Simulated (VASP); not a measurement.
Input of a VASP 6.6.1 run:

POSCAR

```
MgB2
1.0
    3.0705218418      0.0000000000      0.0000000000
   -1.5352609209      2.6591499179      0.0000000000
    0.0000000000      0.0000000000      3.5060468115
Mg B
1 2
Direct
    0.0000000000      0.0000000000      0.0000000000
    0.3333333333      0.6666666667      0.5000000000
    0.6666666667      0.3333333333      0.5000000000
```

Contents of INCAR.step1:

```
SYSTEM = MgB2
PREC     = Accurate       ! precision mode
ENCUT    = 920            ! plane-wave cutoff, eV
ISMEAR   = 0              ! smearing method
SIGMA    = 0.05           ! smearing width, eV
LREAL    = .False.        ! projectors in reciprocal space
LASPH    = .True.         ! aspherical terms in the spheres
NELM     = 120            ! most SCF steps
NBANDS   = 15             ! bands
GGA      = PE             ! functional
ALGO     = Normal         ! electronic algorithm
EDIFF    = 1E-5           ! SCF threshold, eV
LWAVE    = .True.         ! write WAVECAR
LCHARG   = .False.        ! write CHGCAR
GGA_COMPAT= .False.
```

File INCAR.step2:

```
SYSTEM = MgB2
PREC     = Accurate       ! precision mode
ENCUT    = 920            ! plane-wave cutoff, eV
EDIFF    = 1E-6           ! SCF threshold, eV
ISMEAR   = 0              ! smearing method
SIGMA    = 0.05           ! smearing width, eV
LREAL    = .False.        ! projectors in reciprocal space
LASPH    = .True.         ! aspherical terms in the spheres
NELM     = 120            ! most SCF steps
ALGO     = Normal         ! electronic algorithm
ISIF     = 2              ! what is computed and relaxed
LWAVE    = .False.        ! write WAVECAR
LCHARG   = .True.         ! write CHGCAR
METAGGA  = R2SCAN         ! meta-GGA
LMIXTAU  = .True.       
LELF     = .True.         ! ELF
LVHAR    = .True.       
NBANDS   = 15             ! bands
ISTART   = 1            
GGA_COMPAT= .False.
```

KPOINTS

```
Automatic mesh
0
Gamma
  14 14 12
  0 0 0
```

Potentials or basis: VASP PAW PBE potentials, release 64 (Mg_sv, B).

Command:

```console
$ cat potpaw_PBE.64/Mg_sv/POTCAR potpaw_PBE.64/B/POTCAR > POTCAR
$ cp INCAR.step1 INCAR
$ mpirun -np 1 vasp_std > vasp.out
$ cp INCAR.step2 INCAR
$ mpirun -np 1 vasp_std > vasp.out
```

Problem. What does it give for the band gap on the k mesh?

Solution. Zero (bands 8 and 9 overlap by 3.16 eV).

Problem. Estimate the pressure.

Solution. 0.3 GPa.

Caveat: the PAW data sets were made with another functional, which shifts forces and pressure a little.

Timing: the r2SCAN single point behind this (3 atoms in its input) took 7.6 min of wall time on one MPI rank of Intel Xeon Platinum 8259CL (Skylake/Cascade Lake). The host was shared with other jobs, which can slow a run.
